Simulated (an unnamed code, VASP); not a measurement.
One calculation of Ti2Co, two programs

INCAR

```
SYSTEM = Ti2Co
PREC = Accurate ; ENCUT = 550
EDIFF = 1E-6 ; ISMEAR = 0
SIGMA = 0.1 ; LREAL = .FALSE.
LASPH = .TRUE. ; NELM = 300
ALGO = All ; ISIF = 2
LWAVE = .FALSE. ; LCHARG = .FALSE.
GGA = PS ; NBANDS = 42
GGA_COMPAT = .FALSE. ; ISEARCH = 1
KPAR = 4
```

Contents of KPOINTS:

```
Automatic mesh
0
G
  10 10 10
  0 0 0
```

Contents of POSCAR:

```
Ti2Co
1.0
    0.0000000000      3.4736225885      3.4736225885
    3.4736225885      0.0000000000      3.4736225885
    3.4736225885      3.4736225885      0.0000000000
Ti Co
4 2
Direct
    0.1250000000      0.1250000000      0.1250000000
    0.6250000000      0.1250000000      0.1250000000
    0.1250000000      0.1250000000      0.6250000000
    0.1250000000      0.6250000000      0.1250000000
    0.5000000000      0.5000000000      0.5000000000
    0.7500000000      0.7500000000      0.7500000000
```

Input for the unnamed code:

```yaml
crystal:
  lattice:
    - [0.0, 3.4736225885, 3.4736225885]
    - [3.4736225885, 0.0, 3.4736225885]
    - [3.4736225885, 3.4736225885, 0.0]
  atoms:
    - { symbol: Ti, position: [0.125, 0.125, 0.125] }
    - { symbol: Ti, position: [0.625, 0.125, 0.125] }
    - { symbol: Ti, position: [0.125, 0.125, 0.625] }
    - { symbol: Ti, position: [0.125, 0.625, 0.125] }
    - { symbol: Co, position: [0.5, 0.5, 0.5] }
    - { symbol: Co, position: [0.75, 0.75, 0.75] }
basis:
  ecutwfc: 420
kpoints:
  mp_grid: { grid: [10, 10, 10] }
hamiltonian:
  xc: pbesol
scf:
  occupations: { method: gaussian, width: 0.1 }
  lower_state_search: "off"
output:
  forces: true
  stress: true
  eigenvalues: true
```

Alike in both runs: task single point; functional PBEsol; k mesh 10 × 10 × 10; occupations gaussian, width 0.1 eV; no spin polarisation.

```csv
,VASP,unnamed code
version,VASP 6.6.1,unnamed code
potentials or method,"VASP PAW PBE potentials, release 64 (Ti_sv, Co)","scalar-relativistic, plane waves, PAW"
plane-wave cutoff (eV),550,420
valence electrons in the cell,66,82
```

|  | VASP | unnamed code | unnamed code less VASP |
| --- | --- | --- | --- |
| gap on the k mesh at the Fermi level (eV) | none | none | - |
| pressure (GPa) | 0.4 | 0.4 | -0.01 |

VASP's potentials were made for PBE, not for PBEsol. A gap of «none» marks a metal or a gap that the smearing closes. The functional is the same, so the differences come from potentials, cutoffs and numerics. VASP's potentials hold 66 valence electrons a cell and the unnamed code's 82, so a difference there can come from the potentials and not from the codes.

Run times:

|  | unnamed code | VASP |
| --- | --- | --- |
| wall time | 13 s | not given |
| run on | 1 thread | 4 cores (one MPI rank each) |
| processor | Arm Neoverse V1 | Intel Xeon Platinum 8259CL (Skylake/Cascade Lake) |
| launch command | `dft run input.yaml --threads 1 --pin off --max-ram 2560MiB --backend cpu --events-out ev --progress --plain --runs-dir out` | `mpirun -np 4 vasp_std > vasp.out` |

Each run was timed once on a shared host, so it is rough. A run may also have computed things that aren't shown. The unnamed code was a development build.
